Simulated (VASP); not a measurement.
# WSe2 (r.ap) in VASP: single point with PBEsol

Aim: the single point of WSe2 (r.ap) with PBEsol.

Everything below comes from runs of VASP 6.6.1. Logs are shortened: lines on timing, memory, paths and dates and some standing lists are left out, and cuts for length are marked.

### 1 The cell of the first run

The cell holds a slab with vacuum, 3 atoms: a = 3.268 Å, b = 3.268 Å, c = 24.680 Å, α = 90.00°, β = 90.00°, γ = 120.00°.

### 2 Single point, PBEsol

Contents of INCAR:

```
SYSTEM = WSe2
PREC = Accurate
ENCUT = 400
EDIFF = 1E-6
ISMEAR = 0
SIGMA = 0.04
LREAL = .FALSE.
LASPH = .TRUE.
NELM = 120
ALGO = Normal
ISIF = 2
LWAVE = .FALSE.
LCHARG = .FALSE.
LDIPOL = .TRUE.
IDIPOL = 3
DIPOL = 0.5 0.5 0.378
GGA = PS
NBANDS = 20
GGA_COMPAT = .FALSE.
NELMDL = -8
```

Contents of KPOINTS:

```
Automatic mesh
0
G
  12 12 1
  0 0 0
```

Contents of POSCAR:

```
WSe2
1.0
    3.2678453115      0.0000000000      0.0000000000
   -1.6339226558      2.8300370554      0.0000000000
    0.0000000000      0.0000000000     24.6800000000
Se W
2 1
Direct
    0.6666666667      0.3333333333      0.3104318511
    0.6666666667      0.3333333333      0.4459905518
    0.3333333333      0.6666666667      0.3781659821
```

Potentials or basis: VASP PAW PBE potentials, release 64 (Se, W_sv).

The run is started by

```
$ cat potpaw_PBE.64/Se/POTCAR potpaw_PBE.64/W_sv/POTCAR > POTCAR
$ mpirun -np 1 vasp_std > vasp.out
```

OUTCAR:

```text
SYSTEM = WSe2
   PREC = Accurate
   ENCUT = 400
   EDIFF = 1E-6
   ISMEAR = 0
   LREAL = .FALSE.
   LASPH = .TRUE.
   NELM = 120
   ISIF = 2
   GGA = PS
   NELMDL = -8

 ion  position               nearest neighbor table
   1  0.667  0.333  0.310-   3 2.52   3 2.52   3 2.52
   2  0.667  0.333  0.446-   3 2.52   3 2.52   3 2.52
   3  0.333  0.667  0.378-   1 2.52   1 2.52   1 2.52   2 2.52   2 2.52   2 2.52

  LATTYP: Found a hexagonal cell.
 ALAT       =     3.2678453115
 C/A-ratio  =     7.5523770703

  Lattice vectors:

 A1 = (   3.2678453115,   0.0000000000,   0.0000000000)
 A2 = (  -1.6339226558,   2.8300370554,   0.0000000000)
 A3 = (   0.0000000000,   0.0000000000,  24.6800000000)

Analysis of symmetry for initial positions (statically):
=====================================================================
 Subroutine PRICEL returns:
 Original cell was already a primitive cell.

 Routine SETGRP: Setting up the symmetry group for a
 hexagonal supercell.

 Subroutine GETGRP returns: Found  6 space group operations
 (whereof  6 operations were pure point group operations)
 out of a pool of 24 trial point group operations.

The static configuration has the point symmetry C_3v.

Analysis of symmetry for dynamics (positions and initial velocities):
=====================================================================
 Subroutine PRICEL returns:
 Original cell was already a primitive cell.

 Routine SETGRP: Setting up the symmetry group for a
 hexagonal supercell.

 Subroutine GETGRP returns: Found  6 space group operations
 (whereof  6 operations were pure point group operations)
 out of a pool of 24 trial point group operations.

The dynamic configuration has the point symmetry C_3v.

 Subroutine INISYM returns: Found  6 space group operations
 (whereof  6 operations are pure point group operations),
 and found     1 'primitive' translations

----------------------------------------------------------------------------------------

                                     Primitive cell

  volume of cell :     228.2437

  direct lattice vectors                    reciprocal lattice vectors
     3.267845311  0.000000000  0.000000000     0.306012037  0.176676132  0.000000000
    -1.633922656  2.830037055  0.000000000     0.000000000  0.353352264  0.000000000
     0.000000000  0.000000000 24.680000000     0.000000000  0.000000000  0.040518639

  length of vectors
     3.267845311  3.267845312 24.680000000     0.353352264  0.353352264  0.040518639

  position of ions in fractional coordinates (direct lattice)
     0.666666667  0.333333333  0.310431851
     0.666666667  0.333333333  0.445990552
     0.333333333  0.666666667  0.378165982

  ion indices of the primitive-cell ions
   primitive index   ion index
                 1           1
                 2           2
                 3           3

----------------------------------------------------------------------------------------

 KPOINTS: Automatic mesh

Automatic generation of k-mesh.
 Grid dimensions read from file:
 generate k-points for:   12   12    1

 Generating k-lattice:

  Cartesian coordinates                     Fractional coordinates (reciprocal lattice)
     0.025501003  0.014723011  0.000000000     0.083333333 -0.000000000  0.000000000
     0.000000000  0.029446022  0.000000000     0.000000000  0.083333333  0.000000000
     0.000000000  0.000000000  0.040518639     0.000000000  0.000000000  1.000000000

  Length of vectors
     0.029446022  0.029446022  0.040518639

  Shift w.r.t. Gamma in fractional coordinates (k-lattice)
     0.000000000  0.000000000  0.000000000

 Subroutine IBZKPT returns following result:
 ===========================================

 Found     19 irreducible k-points:

 Following reciprocal coordinates:
            Coordinates               Weight
  0.000000  0.000000  0.000000      1.000000
  0.083333  0.000000  0.000000      6.000000
  0.166667 -0.000000  0.000000      6.000000
  0.250000 -0.000000  0.000000      6.000000
  0.333333 -0.000000  0.000000      6.000000
  0.416667 -0.000000  0.000000      6.000000
[... 11 lines left out ...]
  0.333333  0.250000  0.000000     12.000000
  0.333333  0.333333  0.000000      2.000000
   k-points           NKPTS =     19   k-points in BZ     NKDIM =     19   number of bands    NBANDS=     20
   number of dos      NEDOS =    301   number of ions     NIONS =      3
   total plane-waves  NPLWV =  93312
   dimension x,y,z NGX =    24 NGY =   24 NGZ =  162
   dimension x,y,z NGXF=    48 NGYF=   48 NGZF=  324
   ions per type =               2   1
   NGX,Y,Z   is equivalent  to a cutoff of  12.21, 12.21, 10.91 a.u.
   NGXF,Y,Z  is equivalent  to a cutoff of  24.42, 24.42, 21.82 a.u.
 SYSTEM =  WSe2
   PREC   = accura    normal or accurate (medium, high low for compatibility)
   ISTART =      0    job   : 0-new  1-cont  2-samecut
   ICHARG =      2    charge: 1-file 2-atom 10-const
   ISPIN  =      1    spin polarized calculation?
   LNONCOLLINEAR =      F non collinear calculations
   LSORBIT =      F    spin-orbit coupling
   LASPH  =      T    aspherical Exc in radial PAW
   ENCUT  =  400.0 eV  29.40 Ry    5.42 a.u.   5.33  5.33 40.25*2*pi/ulx,y,z
   NELM   =    120;   NELMIN=  2; NELMDL= -8     # of ELM steps
   EDIFF  = 0.1E-05   stopping-criterion for ELM
   LREAL  =      F    real-space projection
   EDIFFG = 0.1E-04   stopping-criterion for IOM
   NSW    =      0    number of steps for IOM
   IBRION =     -1    ionic relax: 0-MD 1-quasi-New 2-CG
   NFREE  =      0    steps in history (QN), initial steepest desc. (CG)
   ISIF   =      2    stress and relaxation
   ISYM   =      2    0-nonsym 1-usesym 2-fastsym
   POTIM  = 0.5000    time-step for ionic-motion
   TEBEG  =    0.0;   TEEND  =   0.0 temperature during run
   PSTRESS=    0.0 pullay stress
   NELECT =      26.0000    total number of electrons
   NUPDOWN=      -1.0000    fix difference up-down
   EMIN   =  10.00;   EMAX   =-10.00  energy-range for DOS
   EFERMI =   0.00;   METHOD = LEGACY
   ISMEAR =     0;   SIGMA  =   0.04  broadening in eV -4-tet -1-fermi 0-gaus
   EFERMI_NEDOS =   21; number of points for ismear=-14 and -15
   IALGO  =     38    algorithm
   IMIX   =      4    mixing-type and parameters
     AMIX     =   0.40;   BMIX     =  1.00
     AMIX_MAG =   1.60;   BMIX_MAG =  1.00
  volume/ion in A,a.u.               =      76.08       513.42
  Fermi-wavevector in a.u.,A,eV,Ry     =   0.793596  1.499680  8.568885  0.629795
  Thomas-Fermi vector in A             =   1.899563
   LORBIT       =      0    0 simple, 1 ext, 2 COOP (PROOUT), +10 PAW based schemes
   GGA     = PS    functional components
   LHFCALC =     F    Hartree Fock is set to
   AEXX    =    0.0000 exact exchange contribution
   IVDW    =     0    specifies the selected vdW correction
   LEPSILON=     F    determine dielectric tensor
   LRPA    =     F    only Hartree local field effects (RPA)
 non-spin polarized calculation
 Gauss-broadening in eV      SIGMA  =   0.04
  energy-cutoff  :      400.00
  volume of cell :      228.24
 maximum number of plane-waves:      4197
 NGX is ok and might be reduce to    24
   NGX = 11   NGY = 11   NGZ = 81

 dipolmoment           0.000000      0.000000      0.000007 electrons x Angstroem

 number of electron      26.0000002 magnetization

 dipolmoment           0.000000      0.000000     -0.000104 electrons x Angstroem

 Free energy of the ion-electron system (eV)
  ---------------------------------------------------
  ext. energy  EPLUGINS =         0.00000000
  ---------------------------------------------------
  free energy    TOTEN  =       -23.23377333 eV

  energy without entropy =      -23.23377333  energy(sigma->0) =      -23.23377333

 E-fermi :  -2.0236     XC(G=0):  -3.2907

 val. band max:       -2.2185632780   @ k =   0.3333   0.3333   0.0000
 cond. band min:      -0.5310441454   @ k =   0.1667   0.1667   0.0000
 fundamental gap:      1.6875191326
 Fermi energy:        -2.0235986188

 k-point     1 :       0.0000    0.0000    0.0000
  band No.  band energies     occupation
      1     -76.1597      2.00000
      2     -40.4268      2.00000
      3     -40.2738      2.00000
      4     -40.2738      2.00000
      5     -17.1296      2.00000
      6     -15.8264      2.00000
[... 12 lines left out ...]
     19       2.6249      0.00000
     20       2.9673      0.00000

 k-point     2 :       0.0833    0.0000    0.0000
  band No.  band energies     occupation
      1     -76.1589      2.00000
      2     -40.4235      2.00000
      3     -40.2910      2.00000
      4     -40.2778      2.00000
      5     -17.0209      2.00000
      6     -15.7719      2.00000
[... 12 lines left out ...]
     19       2.7653      0.00000
     20       3.1762      0.00000

 k-point     3 :       0.1667   -0.0000    0.0000
  band No.  band energies     occupation
      1     -76.1568      2.00000
      2     -40.4145      2.00000
      3     -40.3378      2.00000
      4     -40.2888      2.00000
      5     -16.7089      2.00000
      6     -15.6160      2.00000
[... 12 lines left out ...]
     19       3.1622      0.00000
     20       3.6089      0.00000

 k-point     4 :       0.2500   -0.0000    0.0000
  band No.  band energies     occupation
      1     -76.1539      2.00000
      2     -40.4021      2.00000
      3     -40.4010      2.00000
      4     -40.3037      2.00000
      5     -16.2384      2.00000
      6     -15.3833      2.00000
[... 314 lines left out ...]
 k-point    18 :       0.3333    0.2500    0.0000
  band No.  band energies     occupation
      1     -76.1471      2.00000
      2     -40.4821      2.00000
      3     -40.4062      2.00000
      4     -40.3729      2.00000
      5     -14.8119      2.00000
      6     -14.6845      2.00000
[... 12 lines left out ...]
     19       4.9500      0.00000
     20       6.2549      0.00000

 k-point    19 :       0.3333    0.3333    0.0000
  band No.  band energies     occupation
      1     -76.1467      2.00000
      2     -40.4625      2.00000
      3     -40.4363      2.00000
      4     -40.3712      2.00000
      5     -14.7174      2.00000
      6     -14.6341      2.00000
[... 12 lines left out ...]
     19       4.3193      0.00000
     20       6.4969      0.00000

------------------------ aborting loop because EDIFF is reached ----------------------------------------

 vacuum level on the upper side and lower side of the slab       (xc-potential included)        -0.009        -0.007

  FORCE on cell =-STRESS in cart. coord.  units (eV):
  Direction    XX          YY          ZZ          XY          YZ          ZX
  --------------------------------------------------------------------------------------
  -------------------------------------------------------------------------------------
  Total        0.2066472      0.2066472      0.2281455     -0.0000000      0.0000000      0.0000000
  in kB        1.4505792      1.4505792      1.6014880     -0.0000000      0.0000000      0.0000000
  external PRESSURE =       1.5008821 kB  Pullay stress =       0.0000000 kB

 VOLUME and BASIS-vectors are now :
 -----------------------------------------------------------------------------
  energy-cutoff  :      400.00
  volume of cell :      228.24
      direct lattice vectors                 reciprocal lattice vectors
     3.267845311  0.000000000  0.000000000     0.306012037  0.176676132  0.000000000
    -1.633922656  2.830037055  0.000000000     0.000000000  0.353352264  0.000000000
     0.000000000  0.000000000 24.680000000     0.000000000  0.000000000  0.040518639

 POSITION                                       TOTAL-FORCE (eV/Angst)
 -----------------------------------------------------------------------------------
      1.63392      0.94335      7.66146         0.000000     -0.000000     -0.093883
      1.63392      0.94335     11.00705         0.000000      0.000000      0.060240
     -0.00000      1.88669      9.33314        -0.000000      0.000000      0.033642
 -----------------------------------------------------------------------------------
    total drift:                                0.000000     -0.000000     -0.000146

  FREE ENERGIE OF THE ION-ELECTRON SYSTEM (eV)
  ---------------------------------------------------
  free  energy   TOTEN  =       -23.2337733316 eV

  energy  without entropy=      -23.2337733316  energy(sigma->0) =      -23.23377333

 vacuum level on the upper side and lower side of the slab         2.882         2.893
```

Run time: 65 s. Hardware: 1 thread of Intel Xeon Platinum 8488C (Sapphire Rapids), shared host; peak memory 0.31 GiB.

What came out:

```yaml
Free_energy: -23.2338 eV
Largest_force: 0.094 eV/Å
Band_gap_on_the_k_mesh: 1.69 eV, indirect (least direct gap 1.70 eV)
```

Forces on the atoms (eV/Å):
```
Se   0.000  0.000 -0.094
Se   0.000  0.000  0.060
W    0.000  0.000  0.034
```

Caveat: the PAW data sets were made with another functional, which shifts forces and pressure a little; spin-orbit coupling is left out, which moves the levels of the heavy elements.
